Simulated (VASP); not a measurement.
Here is a VASP 6.6.1 calculation.

Contents of POSCAR:

```
GaAs
1.0
    3.6064012100      0.0000000000      0.0000000000
   -1.8032006000      3.1232350600      0.0000000000
    0.0000000000      0.0000000000      3.5731941600
Ga As
1 1
Direct
    0.3333333300      0.6666666700      0.5000000000
    0.0000000000      0.0000000000      0.0000000000
```

The input INCAR.step1:

```
ALGO     = Normal         # electronic algorithm
EDIFF    = 1E-5           # SCF threshold, eV
ENCUT    = 400            # plane-wave cutoff, eV
GGA      = PE             # functional
GGA_COMPAT= F            
ISIF     = 2              # what is computed and relaxed
ISMEAR   = -1             # smearing method
LASPH    = T              # aspherical terms in the spheres
LCHARG   = F              # write CHGCAR
LREAL    = F              # projectors in reciprocal space
LWAVE    = T              # write WAVECAR
NBANDS   = 21             # bands
NELM     = 120            # most SCF steps
PREC     = Accurate       # precision mode
SIGMA    = 0.05           # smearing width, eV
```

INCAR.step2

```
AEXX     = 0.25           # exact-exchange fraction
ALGO     = Normal         # electronic algorithm
EDIFF    = 1E-6           # SCF threshold, eV
ENCUT    = 400            # plane-wave cutoff, eV
GGA      = PS             # functional
GGA_COMPAT= F            
ISIF     = 2              # what is computed and relaxed
ISMEAR   = -1             # smearing method
ISTART   = 1            
LASPH    = T              # aspherical terms in the spheres
LCHARG   = F              # write CHGCAR
LHFCALC  = T              # exact exchange
LREAL    = F              # projectors in reciprocal space
LWAVE    = F              # write WAVECAR
NBANDS   = 21             # bands
NELM     = 120            # most SCF steps
PREC     = Accurate       # precision mode
PRECFOCK = Normal       
SIGMA    = 0.05           # smearing width, eV
```

File KPOINTS:

```
k-points
0
Gamma
  5 5 4
```

Potentials or basis: VASP PAW PBE potentials, release 64 (Ga_d, As_d).

Launch:

```bash
$ cat potpaw_PBE.64/Ga_d/POTCAR potpaw_PBE.64/As_d/POTCAR > POTCAR
$ cp INCAR.step1 INCAR
$ mpirun -np 1 vasp_std > vasp.out
$ cp INCAR.step2 INCAR
$ mpirun -np 1 vasp_std > vasp.out
```

(1) What does it give for the band gap on the k mesh?

(2) Estimate the pressure.

Results:

(1) zero (bands 14 and 15 overlap by 4.26 eV).

(2) -5.3 GPa.

Caveat: the k points lie up to 0.44 Å⁻¹ apart, too coarse for converged energies and pressures of a metal; the PAW data sets were made with another functional, which shifts forces and pressure a little.

The VASP run behind this (2 atoms in its input) took 30 min of wall time on one MPI rank of AMD EPYC 7R43 (Zen 3). The host was shared with other jobs.
